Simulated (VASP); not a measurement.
# Bi (Im-3m) in VASP: single point with PBEsol

Aim: the single point of Bi with PBEsol.

All numbers are computed with VASP 6.6.1; they aren't measurements. Logs are shortened: lines on timing, memory, paths and dates and some standing lists are left out, and cuts for length are marked.

## (1) The cell of the first run

Symmetry: Im-3m, No. 229, cubic system. Conventional cell: a = 3.963 Å, b = 3.963 Å, c = 3.963 Å, α = 90.00°, β = 90.00°, γ = 90.00°. Bi (site symmetry m-3m) has 14 Bi at 3.43 to 3.96 Å within 4.5 Å.

This isn't the form of Bi at room conditions, which is rhombohedral.

## (2) Single point, PBEsol

Contents of INCAR:

```
PREC = Accurate
ENCUT = 500
EDIFF = 1E-6
ISMEAR = 0
SIGMA = 0.1
LREAL = F
LASPH = T
NELM = 120
ALGO = Normal
ISIF = 2
LWAVE = F
LCHARG = F
GGA = PS
NBANDS = 14
GGA_COMPAT = F
```

Contents of KPOINTS:

```
regular mesh
0
Gamma
  6 6 6
```

Contents of POSCAR:

```
Bi
1.0
   -1.9814305318      1.9814305318      1.9814305318
    1.9814305318     -1.9814305318      1.9814305318
    1.9814305318      1.9814305318     -1.9814305318
Bi
1
Direct
    0.0000000000      0.0000000000      0.0000000000
```

Potentials or basis: VASP PAW PBE potentials, release 64 (Bi_d).

On the command line:

```console
cat potpaw_PBE.64/Bi_d/POTCAR > POTCAR
mpirun -np 1 vasp_std > vasp.out
```

OUTCAR:

```text
PREC = Accurate
   ENCUT = 500
   EDIFF = 1E-6
   ISMEAR = 0
   LREAL = F
   LASPH = T
   NELM = 120
   ISIF = 2
   GGA = PS

 ion  position               nearest neighbor table
   1  0.000  0.000  0.000-

  LATTYP: Found a body centered cubic cell.
 ALAT       =     3.9628610636

  Lattice vectors:

 A1 = (  -1.9814305318,   1.9814305318,   1.9814305318)
 A2 = (   1.9814305318,  -1.9814305318,   1.9814305318)
 A3 = (   1.9814305318,   1.9814305318,  -1.9814305318)

Analysis of symmetry for initial positions (statically):
=====================================================================
 Subroutine PRICEL returns:
 Original cell was already a primitive cell.

 Routine SETGRP: Setting up the symmetry group for a
 body centered cubic supercell.

 Subroutine GETGRP returns: Found 48 space group operations
 (whereof 48 operations were pure point group operations)
 out of a pool of 48 trial point group operations.

The static configuration has the point symmetry O_h .

Analysis of symmetry for dynamics (positions and initial velocities):
=====================================================================
 Subroutine PRICEL returns:
 Original cell was already a primitive cell.

 Routine SETGRP: Setting up the symmetry group for a
 body centered cubic supercell.

 Subroutine GETGRP returns: Found 48 space group operations
 (whereof 48 operations were pure point group operations)
 out of a pool of 48 trial point group operations.

The dynamic configuration has the point symmetry O_h .

 Subroutine INISYM returns: Found 48 space group operations
 (whereof 48 operations are pure point group operations),
 and found     1 'primitive' translations

----------------------------------------------------------------------------------------

                                     Primitive cell

  volume of cell :      31.1169

  direct lattice vectors                    reciprocal lattice vectors
    -1.981430532  1.981430532  1.981430532     0.000000000  0.252342937  0.252342937
     1.981430532 -1.981430532  1.981430532     0.252342937  0.000000000  0.252342937
     1.981430532  1.981430532 -1.981430532     0.252342937  0.252342937  0.000000000

  length of vectors
     3.431938353  3.431938353  3.431938353     0.356866804  0.356866804  0.356866804

  position of ions in fractional coordinates (direct lattice)
     0.000000000  0.000000000  0.000000000

  ion indices of the primitive-cell ions
   primitive index   ion index
                 1           1

----------------------------------------------------------------------------------------

 KPOINTS: regular mesh

Automatic generation of k-mesh.
 Grid dimensions read from file:
 generate k-points for:    6    6    6

 Generating k-lattice:

  Cartesian coordinates                     Fractional coordinates (reciprocal lattice)
     0.000000000  0.042057156  0.042057156     0.166666667  0.000000000  0.000000000
     0.042057156  0.000000000  0.042057156     0.000000000  0.166666667  0.000000000
     0.042057156  0.042057156  0.000000000     0.000000000  0.000000000  0.166666667

  Length of vectors
     0.059477801  0.059477801  0.059477801

  Shift w.r.t. Gamma in fractional coordinates (k-lattice)
     0.000000000  0.000000000  0.000000000

 Subroutine IBZKPT returns following result:
 ===========================================

 Found     16 irreducible k-points:

 Following reciprocal coordinates:
            Coordinates               Weight
  0.000000  0.000000  0.000000      1.000000
  0.166667  0.000000  0.000000     12.000000
  0.333333  0.000000  0.000000     12.000000
  0.500000  0.000000  0.000000      6.000000
  0.166667  0.166667  0.000000     24.000000
  0.333333  0.166667 -0.000000     48.000000
[... 8 lines left out ...]
  0.500000  0.500000  0.333333     12.000000
  0.500000  0.500000  0.500000      1.000000
   k-points           NKPTS =     16   k-points in BZ     NKDIM =     16   number of bands    NBANDS=     14
   number of dos      NEDOS =    301   number of ions     NIONS =      1
   total plane-waves  NPLWV =  21952
   dimension x,y,z NGX =    28 NGY =   28 NGZ =   28
   dimension x,y,z NGXF=    56 NGYF=   56 NGZF=   56
   ions per type =               1
   NGX,Y,Z   is equivalent  to a cutoff of  13.56, 13.56, 13.56 a.u.
   NGXF,Y,Z  is equivalent  to a cutoff of  27.13, 27.13, 27.13 a.u.
 SYSTEM =  unknown system
   PREC   = accura    normal or accurate (medium, high low for compatibility)
   ISTART =      0    job   : 0-new  1-cont  2-samecut
   ICHARG =      2    charge: 1-file 2-atom 10-const
   ISPIN  =      1    spin polarized calculation?
   LNONCOLLINEAR =      F non collinear calculations
   LSORBIT =      F    spin-orbit coupling
   LASPH  =      T    aspherical Exc in radial PAW
   ENCUT  =  500.0 eV  36.75 Ry    6.06 a.u.   6.26  6.26  6.26*2*pi/ulx,y,z
   NELM   =    120;   NELMIN=  2; NELMDL= -5     # of ELM steps
   EDIFF  = 0.1E-05   stopping-criterion for ELM
   LREAL  =      F    real-space projection
   EDIFFG = 0.1E-04   stopping-criterion for IOM
   NSW    =      0    number of steps for IOM
   IBRION =     -1    ionic relax: 0-MD 1-quasi-New 2-CG
   NFREE  =      0    steps in history (QN), initial steepest desc. (CG)
   ISIF   =      2    stress and relaxation
   ISYM   =      2    0-nonsym 1-usesym 2-fastsym
   POTIM  = 0.5000    time-step for ionic-motion
   TEBEG  =    0.0;   TEEND  =   0.0 temperature during run
   PSTRESS=    0.0 pullay stress
   NELECT =      15.0000    total number of electrons
   NUPDOWN=      -1.0000    fix difference up-down
   EMIN   =  10.00;   EMAX   =-10.00  energy-range for DOS
   EFERMI =   0.00;   METHOD = LEGACY
   ISMEAR =     0;   SIGMA  =   0.10  broadening in eV -4-tet -1-fermi 0-gaus
   EFERMI_NEDOS =   21; number of points for ismear=-14 and -15
   IALGO  =     38    algorithm
   IMIX   =      4    mixing-type and parameters
     AMIX     =   0.40;   BMIX     =  1.00
     AMIX_MAG =   1.60;   BMIX_MAG =  1.00
  volume/ion in A,a.u.               =      31.12       209.99
  Fermi-wavevector in a.u.,A,eV,Ry     =   1.283630  2.425708 22.418388  1.647705
  Thomas-Fermi vector in A             =   2.415871
   LORBIT       =      0    0 simple, 1 ext, 2 COOP (PROOUT), +10 PAW based schemes
   GGA     = PS    functional components
   LHFCALC =     F    Hartree Fock is set to
   AEXX    =    0.0000 exact exchange contribution
   IVDW    =     0    specifies the selected vdW correction
   LEPSILON=     F    determine dielectric tensor
   LRPA    =     F    only Hartree local field effects (RPA)
 non-spin polarized calculation
 Gauss-broadening in eV      SIGMA  =   0.10
  energy-cutoff  :      500.00
  volume of cell :       31.12
 maximum number of plane-waves:       798
 NGX is ok and might be reduce to    28

 number of electron      14.9999994 magnetization

 Free energy of the ion-electron system (eV)
  ---------------------------------------------------
  ext. energy  EPLUGINS =         0.00000000
  ---------------------------------------------------
  free energy    TOTEN  =        -4.19505644 eV

  energy without entropy =       -4.18257913  energy(sigma->0) =       -4.18881779

 E-fermi :   7.4244     XC(G=0): -10.4384

 val. band max:        7.3818327832   @ k =   0.3333   0.1667   0.1667
 cond. band min:       7.8721251463   @ k =   0.1667   0.1667   0.1667
 fundamental gap:      0.4902923631
 Fermi energy:         7.4244395974

 k-point     1 :       0.0000    0.0000    0.0000
  band No.  band energies     occupation
      1     -15.1974      2.00000
      2     -15.1974      2.00000
      3     -15.1974      2.00000
      4     -15.0678      2.00000
      5     -15.0678      2.00000
      6      -5.7835      2.00000
      7      12.8657      0.00000
      8      12.8657      0.00000
      9      12.8657      0.00000
     10      16.8487      0.00000
     11      18.2232      0.00000
     12      18.2232      0.00000
     13      18.2232      0.00000
     14      19.4409      0.00000

 k-point     2 :       0.1667    0.0000    0.0000
  band No.  band energies     occupation
      1     -15.2074      2.00000
      2     -15.1814      2.00000
      3     -15.1450      2.00000
      4     -15.0785      2.00000
      5     -15.0698      2.00000
      6      -5.2815      2.00000
      7       9.2922      0.00000
      8      11.6287      0.00000
      9      12.4275      0.00000
     10      15.7497      0.00000
     11      16.7861      0.00000
     12      17.9508      0.00000
     13      19.1607      0.00000
     14      21.3060      0.00000

 k-point     3 :       0.3333    0.0000    0.0000
  band No.  band energies     occupation
      1     -15.2274      2.00000
      2     -15.1681      2.00000
      3     -15.0836      2.00000
      4     -15.0735      2.00000
      5     -15.0384      2.00000
      6      -3.8989      2.00000
      7       4.9004      2.00000
      8       9.9706      0.00000
      9      11.5805      0.00000
     10      14.1870      0.00000
     11      15.6796      0.00000
     12      18.9509      0.00000
     13      20.4537      0.00000
     14      24.7480      0.00000
[... 188 lines left out ...]
 k-point    15 :       0.5000    0.5000    0.3333
  band No.  band energies     occupation
      1     -15.1867      2.00000
      2     -15.1760      2.00000
      3     -15.0634      2.00000
      4     -15.0341      2.00000
      5     -14.9988      2.00000
      6      -1.3392      2.00000
      7       4.7282      2.00000
      8       6.5494      2.00000
      9       7.0898      2.00000
     10      12.4497      0.00000
     11      13.3780      0.00000
     12      21.0959      0.00000
     13      21.4346      0.00000
     14      24.7076      0.00000

 k-point    16 :       0.5000    0.5000    0.5000
  band No.  band energies     occupation
      1     -15.2086      2.00000
      2     -15.2086      2.00000
      3     -15.0036      2.00000
      4     -15.0036      2.00000
      5     -15.0036      2.00000
      6      -0.6269      2.00000
      7       5.9424      2.00000
      8       5.9424      2.00000
      9       5.9424      2.00000
     10      11.2633      0.00000
     11      11.2633      0.00000
     12      23.1302      0.00000
     13      25.3792      0.00000
     14      25.3792      0.00000

------------------------ aborting loop because EDIFF is reached ----------------------------------------

  FORCE on cell =-STRESS in cart. coord.  units (eV):
  Direction    XX          YY          ZZ          XY          YZ          ZX
  --------------------------------------------------------------------------------------
  -------------------------------------------------------------------------------------
  Total       -0.3524527     -0.3524527     -0.3524527      0.0000000     -0.0000000      0.0000000
  in kB      -18.1474217    -18.1474217    -18.1474217      0.0000000     -0.0000000      0.0000000
  external PRESSURE =     -18.1474217 kB  Pullay stress =       0.0000000 kB

 VOLUME and BASIS-vectors are now :
 -----------------------------------------------------------------------------
  energy-cutoff  :      500.00
  volume of cell :       31.12
      direct lattice vectors                 reciprocal lattice vectors
    -1.981430532  1.981430532  1.981430532     0.000000000  0.252342937  0.252342937
     1.981430532 -1.981430532  1.981430532     0.252342937  0.000000000  0.252342937
     1.981430532  1.981430532 -1.981430532     0.252342937  0.252342937  0.000000000

 POSITION                                       TOTAL-FORCE (eV/Angst)
 -----------------------------------------------------------------------------------
      0.00000      0.00000      0.00000        -0.000000      0.000000     -0.000000
 -----------------------------------------------------------------------------------
    total drift:                               -0.000000     -0.000000     -0.000000

  FREE ENERGIE OF THE ION-ELECTRON SYSTEM (eV)
  ---------------------------------------------------
  free  energy   TOTEN  =        -4.1950564378 eV

  energy  without entropy=       -4.1825791326  energy(sigma->0) =       -4.18881779
```

It took 7.7 s on 1 thread of Intel Xeon 8481C, shared host; peak memory 0.15 GiB.

What came out:

```yaml
Free_energy: -4.1951 eV
Pressure: -1.8 GPa
Band_gap_on_the_k_mesh: zero (an odd number of electrons rules out a gap without spin polarisation)
```

Caveat: the k points lie up to 0.37 Å⁻¹ apart, too coarse for converged energies and pressures of a metal; the PAW data sets were made with another functional, which shifts forces and pressure a little; spin-orbit coupling is left out, which moves the levels of the heavy elements.

The gap in the log of VASP goes by the Fermi energy; the results here count the filled bands.